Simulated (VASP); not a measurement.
# CsH5 (P6/mmm) in VASP: relaxation of cell and atoms with PBE

Aim: the relaxation of cell and atoms of CsH5 with PBE.

Program: VASP 6.6.1. These are calculated values, not measurements. Logs are shortened: lines on timing, memory, paths and dates and some standing lists are left out, and cuts for length are marked.

## (1) The cell of the first run

It takes space group P6/mmm (No. 191, hexagonal). The conventional cell has a = 5.045 Å, b = 5.045 Å, c = 3.100 Å, α = 90.00°, β = 90.00°, γ = 120.00°. Cs (site symmetry 6/mmm) has 18 H at 2.91 to 2.96 Å and 2 Cs at 3.10 Å within 3.8 Å. H (site symmetry -6m2) has 6 H at 2.13 Å within 2.8 Å. H (site symmetry mmm) has 8 H at 2.13 to 2.52 Å within 2.8 Å.

The cell was generated, and may not be a known phase.

## (2) Relaxation of cell and atoms, PBE

Input file INCAR:

```
SYSTEM = CsH5
PREC     = Accurate       ! precision mode
ENCUT    = 500            ! plane-wave cutoff, eV
EDIFF    = 1E-7           ! SCF threshold, eV
ISMEAR   = 0              ! smearing method
SIGMA    = 0.1            ! smearing width, eV
LREAL    = .False.        ! projectors in reciprocal space
LASPH    = .True.         ! aspherical terms in the spheres
NELM     = 120            ! most SCF steps
ALGO     = Normal         ! electronic algorithm
ISIF     = 3              ! what is computed and relaxed
LWAVE    = .False.        ! write WAVECAR
LCHARG   = .False.        ! write CHGCAR
GGA      = PE             ! functional
IBRION   = 2              ! ionic algorithm
NSW      = 90             ! ionic steps
EDIFFG   = -0.04          ! ionic threshold
GGA_COMPAT= .False.      
NELMIN   = 4
```

Input file KPOINTS:

```
Automatic mesh
0
Gamma
  6 6 6
  0 0 0
```

Input file POSCAR:

```
CsH5
1.0
    5.0449320544      0.0000000000      0.0000000000
   -2.5224660272      4.3690393195      0.0000000000
    0.0000000000      0.0000000000      3.0997153993
Cs H
1 5
Direct
    0.0000000000      0.0000000000      0.0000000000
    0.3333333333      0.6666666667      0.0000000000
    0.6666666667      0.3333333333      0.0000000000
    0.5000000000      0.0000000000      0.5000000000
    0.5000000000      0.5000000000      0.5000000000
    0.0000000000      0.5000000000      0.5000000000
```

Potentials or basis: VASP PAW PBE potentials, release 64 (Cs_sv, H).

The run is started by

```console
> cat potpaw_PBE.64/Cs_sv/POTCAR potpaw_PBE.64/H/POTCAR > POTCAR
> mpirun -np 1 vasp_std > vasp.out
```

OUTCAR:

```text
SYSTEM = CsH5
   PREC = Accurate
   ENCUT = 500
   EDIFF = 1E-7
   ISMEAR = 0
   LREAL = .False.
   LASPH = .True.
   NELM = 120
   ISIF = 3
   GGA = PE
   IBRION = 2
   NSW = 90
   EDIFFG = -0.04
   NELMIN = 4

 ion  position               nearest neighbor table
   1  0.000  0.000  0.000-
   2  0.333  0.667  0.000-
   3  0.667  0.333  0.000-
   4  0.500  0.000  0.500-
   5  0.500  0.500  0.500-
   6  0.000  0.500  0.500-

  LATTYP: Found a hexagonal cell.
 ALAT       =     5.0449320544
 C/A-ratio  =     0.6144216346

  Lattice vectors:

 A1 = (   5.0449320544,   0.0000000000,   0.0000000000)
 A2 = (  -2.5224660272,   4.3690393195,   0.0000000000)
 A3 = (   0.0000000000,   0.0000000000,   3.0997153993)

Analysis of symmetry for initial positions (statically):
=====================================================================
 Subroutine PRICEL returns:
 Original cell was already a primitive cell.

 Routine SETGRP: Setting up the symmetry group for a
 hexagonal supercell.

 Subroutine GETGRP returns: Found 24 space group operations
 (whereof 24 operations were pure point group operations)
 out of a pool of 24 trial point group operations.

The static configuration has the point symmetry D_6h.

Analysis of symmetry for dynamics (positions and initial velocities):
=====================================================================
 Subroutine PRICEL returns:
 Original cell was already a primitive cell.

 Routine SETGRP: Setting up the symmetry group for a
 hexagonal supercell.

 Subroutine GETGRP returns: Found 24 space group operations
 (whereof 24 operations were pure point group operations)
 out of a pool of 24 trial point group operations.

The dynamic configuration has the point symmetry D_6h.

 Subroutine INISYM returns: Found 24 space group operations
 (whereof 24 operations are pure point group operations),
 and found     1 'primitive' translations

----------------------------------------------------------------------------------------

                                     Primitive cell

  volume of cell :      68.3224

  direct lattice vectors                    reciprocal lattice vectors
     5.044932054  0.000000000  0.000000000     0.198218725  0.114441634  0.000000000
    -2.522466027  4.369039319  0.000000000     0.000000000  0.228883269  0.000000000
     0.000000000  0.000000000  3.099715399     0.000000000  0.000000000  0.322610263

  length of vectors
     5.044932054  5.044932054  3.099715399     0.228883269  0.228883269  0.322610263

  position of ions in fractional coordinates (direct lattice)
     0.000000000  0.000000000  0.000000000
     0.333333333  0.666666667  0.000000000
     0.666666667  0.333333333  0.000000000
     0.500000000  0.000000000  0.500000000
     0.500000000  0.500000000  0.500000000
     1.000000000  0.500000000  0.500000000

  ion indices of the primitive-cell ions
   primitive index   ion index
                 1           1
                 2           2
                 3           3
                 4           4
                 5           5
                 6           6

----------------------------------------------------------------------------------------

 KPOINTS: Automatic mesh

Automatic generation of k-mesh.
 Grid dimensions read from file:
 generate k-points for:    6    6    6

 Generating k-lattice:

  Cartesian coordinates                     Fractional coordinates (reciprocal lattice)
     0.033036454  0.019073606  0.000000000     0.166666667 -0.000000000  0.000000000
     0.000000000  0.038147211  0.000000000     0.000000000  0.166666667  0.000000000
     0.000000000  0.000000000  0.053768377     0.000000000  0.000000000  0.166666667

  Length of vectors
     0.038147211  0.038147211  0.053768377

  Shift w.r.t. Gamma in fractional coordinates (k-lattice)
     0.000000000  0.000000000  0.000000000

 Subroutine IBZKPT returns following result:
 ===========================================

 Found     28 irreducible k-points:

 Following reciprocal coordinates:
            Coordinates               Weight
  0.000000  0.000000  0.000000      1.000000
  0.166667  0.000000  0.000000      6.000000
  0.333333  0.000000  0.000000      6.000000
  0.500000  0.000000  0.000000      3.000000
  0.166667  0.166667  0.000000      6.000000
  0.333333  0.166667  0.000000     12.000000
[... 16 lines left out ...]
  0.166667  0.000000  0.500000      6.000000
  0.333333  0.000000  0.500000      6.000000
 [... further k-points ...]
   k-points           NKPTS =     28   k-points in BZ     NKDIM =     28   number of bands    NBANDS=     11
   number of dos      NEDOS =    301   number of ions     NIONS =      6
   total plane-waves  NPLWV =  38400
   dimension x,y,z NGX =    40 NGY =   40 NGZ =   24
   dimension x,y,z NGXF=    80 NGYF=   80 NGZF=   48
   ions per type =               1   5
   NGX,Y,Z   is equivalent  to a cutoff of  13.18, 13.18, 12.87 a.u.
   NGXF,Y,Z  is equivalent  to a cutoff of  26.36, 26.36, 25.74 a.u.
 SYSTEM =  CsH5
   PREC   = accura    normal or accurate (medium, high low for compatibility)
   ISTART =      0    job   : 0-new  1-cont  2-samecut
   ICHARG =      2    charge: 1-file 2-atom 10-const
   ISPIN  =      1    spin polarized calculation?
   LNONCOLLINEAR =      F non collinear calculations
   LSORBIT =      F    spin-orbit coupling
   LASPH  =      T    aspherical Exc in radial PAW
   ENCUT  =  500.0 eV  36.75 Ry    6.06 a.u.   9.20  9.20  5.65*2*pi/ulx,y,z
   NELM   =    120;   NELMIN=  4; NELMDL= -5     # of ELM steps
   EDIFF  = 0.1E-06   stopping-criterion for ELM
   LREAL  =      F    real-space projection
   EDIFFG = -.4E-01   stopping-criterion for IOM
   NSW    =     90    number of steps for IOM
   IBRION =      2    ionic relax: 0-MD 1-quasi-New 2-CG
   NFREE  =      1    steps in history (QN), initial steepest desc. (CG)
   ISIF   =      3    stress and relaxation
   ISYM   =      2    0-nonsym 1-usesym 2-fastsym
   POTIM  = 0.5000    time-step for ionic-motion
   TEBEG  =    0.0;   TEEND  =   0.0 temperature during run
   PSTRESS=    0.0 pullay stress
   NELECT =      14.0000    total number of electrons
   NUPDOWN=      -1.0000    fix difference up-down
   EMIN   =  10.00;   EMAX   =-10.00  energy-range for DOS
   EFERMI =   0.00;   METHOD = LEGACY
   ISMEAR =     0;   SIGMA  =   0.10  broadening in eV -4-tet -1-fermi 0-gaus
   EFERMI_NEDOS =   21; number of points for ismear=-14 and -15
   IALGO  =     38    algorithm
   IMIX   =      4    mixing-type and parameters
     AMIX     =   0.40;   BMIX     =  1.00
     AMIX_MAG =   1.60;   BMIX_MAG =  1.00
  volume/ion in A,a.u.               =      11.39        76.84
  Fermi-wavevector in a.u.,A,eV,Ry     =   0.965154  1.823876 12.674122  0.931522
  Thomas-Fermi vector in A             =   2.094846
   LORBIT       =      0    0 simple, 1 ext, 2 COOP (PROOUT), +10 PAW based schemes
   GGA     = PE    functional components
   LHFCALC =     F    Hartree Fock is set to
   AEXX    =    0.0000 exact exchange contribution
   IVDW    =     0    specifies the selected vdW correction
   LEPSILON=     F    determine dielectric tensor
   LRPA    =     F    only Hartree local field effects (RPA)
 conjugate gradient relaxation of ions
 non-spin polarized calculation
 Gauss-broadening in eV      SIGMA  =   0.10
  energy-cutoff  :      500.00
  volume of cell :       68.32
 maximum number of plane-waves:      1757
 NGX is ok and might be reduce to    40
   NGX = 19   NGY = 19   NGZ = 11

--------------------------------------- Ionic step        1  -------------------------------------------

 number of electron      14.0000002 magnetization

 Free energy of the ion-electron system (eV)
  ---------------------------------------------------
  ext. energy  EPLUGINS =         0.00000000
  ---------------------------------------------------
  free energy    TOTEN  =       -10.16757243 eV

  energy without entropy =      -10.14928672  energy(sigma->0) =      -10.15842958

------------------------ aborting loop because EDIFF is reached ----------------------------------------

  FORCE on cell =-STRESS in cart. coord.  units (eV):
  Direction    XX          YY          ZZ          XY          YZ          ZX
  --------------------------------------------------------------------------------------
  -------------------------------------------------------------------------------------
  Total        0.2111904      0.2111904     -0.5806069      0.0000000      0.0000000      0.0000000
  in kB        4.9524671      4.9524671    -13.6153775      0.0000000      0.0000000      0.0000000
  external PRESSURE =      -1.2368144 kB  Pullay stress =       0.0000000 kB
[... 65 lines left out ...]
  energy  without entropy=      -10.1520984332  energy(sigma->0) =      -10.16125496

--------------------------------------- Ionic step        3  -------------------------------------------

 number of electron      14.0000003 magnetization

 Free energy of the ion-electron system (eV)
  ---------------------------------------------------
  ext. energy  EPLUGINS =         0.00000000
  ---------------------------------------------------
  free energy    TOTEN  =       -10.17223361 eV

  energy without entropy =      -10.15365232  energy(sigma->0) =      -10.16294297

 E-fermi :   0.0603     XC(G=0):  -8.8995

 val. band max:        0.0546078350   @ k =   0.1667   0.0000   0.3333
 cond. band min:       0.0884406910   @ k =   0.5000   0.0000   0.1667
 fundamental gap:      0.0338328560
 Fermi energy:         0.0602776870

 k-point     1 :       0.0000    0.0000    0.0000
  band No.  band energies     occupation
      1     -21.1005      2.00000
      2      -7.7619      2.00000
      3      -7.7619      2.00000
      4      -5.8340      2.00000
      5      -4.8723      2.00000
      6      -1.1124      2.00000
      7      -1.0944      2.00000
      8      -1.0944      2.00000
      9       3.2834      0.00000
     10       6.4559      0.00000
     11       9.4992      0.00000
[... 309 lines left out ...]
 k-point    24 :       0.3333    0.0000    0.5000
  band No.  band energies     occupation
      1     -19.9952      2.00000
      2     -10.1374      2.00000
      3      -7.0998      2.00000
      4      -6.8037      2.00000
      5      -2.4828      2.00000
      6      -1.1805      2.00000
      7      -0.5195      2.00000
      8      -0.4350      2.00000
      9       0.1163      0.42793
     10       5.2915      0.00000
     11       6.2773      0.00000

 [... further k-points ...]

------------------------ aborting loop because EDIFF is reached ----------------------------------------

  FORCE on cell =-STRESS in cart. coord.  units (eV):
  Direction    XX          YY          ZZ          XY          YZ          ZX
  --------------------------------------------------------------------------------------
  -------------------------------------------------------------------------------------
  Total        0.1131090      0.1131090      0.0398220      0.0000000      0.0000000     -0.0000000
  in kB        2.6610549      2.6610549      0.9368704      0.0000000      0.0000000     -0.0000000
  external PRESSURE =       2.0863267 kB  Pullay stress =       0.0000000 kB
[... 21 lines left out ...]
  FREE ENERGIE OF THE ION-ELECTRON SYSTEM (eV)
  ---------------------------------------------------
  free  energy   TOTEN  =       -10.1722336130 eV

  energy  without entropy=      -10.1536523170  energy(sigma->0) =      -10.16294297

 reached required accuracy - stopping structural energy minimisation
```

Wall time 43 s (1 thread of Intel Xeon (Emerald Rapids), shared host); peak memory 0.2 GiB.

What came out:

| Item | Value |
| --- | --- |
| Free energy | -10.1722 eV |
| Relaxed volume | 11.35 Å³/atom |
| Relaxed cell | a = 5.066 Å, b = 5.066 Å, c = 3.064 Å, α = 90.00°, β = 90.00°, γ = 120.00° |
| Space group after relaxing (to 0.1 Å) | P6/mmm (No. 191) |
| Energy gained by relaxing | 0.8 meV/atom |
| Ionic steps | 3 |
| Pressure after relaxing | 0.2 GPa |
| Band gap on the k mesh | zero (bands 7 and 8 overlap by 1.37 eV) |

Stress tensor (GPa, compression positive):
```
0.27 0.00 0.00
0.00 0.27 0.00
0.00 0.00 0.09
```

Step by step:
| step | energy change (eV) | largest force (eV/Å) | pressure (GPa) | volume (Å³) |
| --- | --- | --- | --- | --- |
| 1 | 0.0000 | 0.0000 | -0.12 | 68.32 |
| 2 | -0.0028 | 0.0000 | 0.00 | 68.23 |
| 3 | -0.0047 | 0.0000 | 0.21 | 68.10 |

Final structure:
```
Cs H
1.0
     5.06621    0.00000    0.00000
    -2.53310    4.38746    0.00000
     0.00000    0.00000    3.06378
Cs H
1 5
Cartesian
  0.0000 0.0000 0.0000
  0.0000 2.9250 0.0000
  2.5331 1.4625 0.0000
  2.5331 0.0000 1.5319
  1.2666 2.1937 1.5319
  -1.2666 2.1937 1.5319
```

Caveat: spin-orbit coupling is left out, which moves the levels of the heavy elements.

The gap in the log of VASP goes by the Fermi energy; the results here count the filled bands.